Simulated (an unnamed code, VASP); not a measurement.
**BAs in VASP and in the unnamed code**

POSCAR

```
BAs
1.0
    0.0000000000      2.2962405084      2.5832705719
    2.2962405084      0.0000000000      2.5832705719
    2.2962405084      2.2962405084      0.0000000000
B As
1 1
Direct
    0.0000000000      0.0000000000      0.0000000000
    0.7500000000      0.7500000000      0.7500000000
```

Contents of INCAR.step1:

```
SYSTEM = BAs
PREC = Accurate
ENCUT = 520
ISMEAR = 0
SIGMA = 0.05
LREAL = .False.
LASPH = .True.
NELM = 80
NBANDS = 11
GGA = PE
ALGO = Normal
EDIFF = 1E-4
LWAVE = .True.
LCHARG = .False.
```

INCAR.step2

```
SYSTEM = BAs
PREC = Accurate
ENCUT = 520
EDIFF = 1E-6
ISMEAR = 0
SIGMA = 0.05
LREAL = .False.
LASPH = .True.
NELM = 80
ALGO = Normal
ISIF = 2
LWAVE = .False.
LCHARG = .False.
METAGGA = R2SCAN
LMIXTAU = .True.
NBANDS = 11
ISTART = 1
```

KPOINTS

```
Automatic mesh
0
Gamma
  10 10 10
  0 0 0
```

Input for the unnamed code:

```yaml
crystal:
  lattice:
    - [0.0, 2.2962405084, 2.5832705719]
    - [2.2962405084, 0.0, 2.5832705719]
    - [2.2962405084, 2.2962405084, 0.0]
  atoms:
    - { symbol: B, position: [0.0, 0.0, 0.0] }
    - { symbol: As, position: [0.75, 0.75, 0.75] }
basis:
  ecutwfc: 500
kpoints:
  mp_grid: { grid: [10, 10, 10] }
hamiltonian:
  xc: r2scan
scf:
  occupations: { method: gaussian, width: 0.05 }
output:
  forces: true
  stress: true
  eigenvalues: true
```

Change from the starting cell: strain -0.040 along x and y, +0.080 along z, atoms carried along.

Alike in both runs: task single point; functional r2SCAN; k mesh 10 × 10 × 10; occupations gaussian, width 0.05 eV; no spin polarisation.

|  | VASP | unnamed code |
| --- | --- | --- |
| version | VASP 6.6.1 | unnamed code |
| potentials or method | VASP PAW PBE potentials, release 64 (B, As) | scalar-relativistic, plane waves, PAW |
| plane-wave cutoff (eV) | 520 | 500 |
| valence electrons in the cell | 8 | 18 |

The unnamed code gave:

```
gap on the k mesh at the Fermi level (eV)                     : 0.43
least direct gap on the mesh (eV)                             : 2.80
pressure (GPa)                                                : 0.7
traceless stress, the component that is largest in VASP (GPa) : -20.54
```

Question: Estimate VASP's values.

Answer: gap on the k mesh at the Fermi level (eV): 0.43; least direct gap on the mesh (eV): 2.80; pressure (GPa): 1.0; traceless stress, the component that is largest in VASP (GPa): -20.51.

VASP's potentials were made for PBE, not for r2SCAN. The functional is the same, so the differences come from potentials, cutoffs and numerics. VASP's potentials hold 8 valence electrons a cell and the unnamed code's 18, so a difference there can come from the potentials and not from the codes.

Run times:

- unnamed code: 6.6 s of wall time on 2 threads of an Intel Xeon Platinum 8259CL (Skylake/Cascade Lake), started by `dft run input.yaml --threads 2 --pin off --max-ram 5120MiB --backend cpu --events-out ev --progress --plain --runs-dir out`.

Each time is that of a single run on a shared host, so it is rough. A run may also have computed things that aren't shown. The unnamed code was a development build.
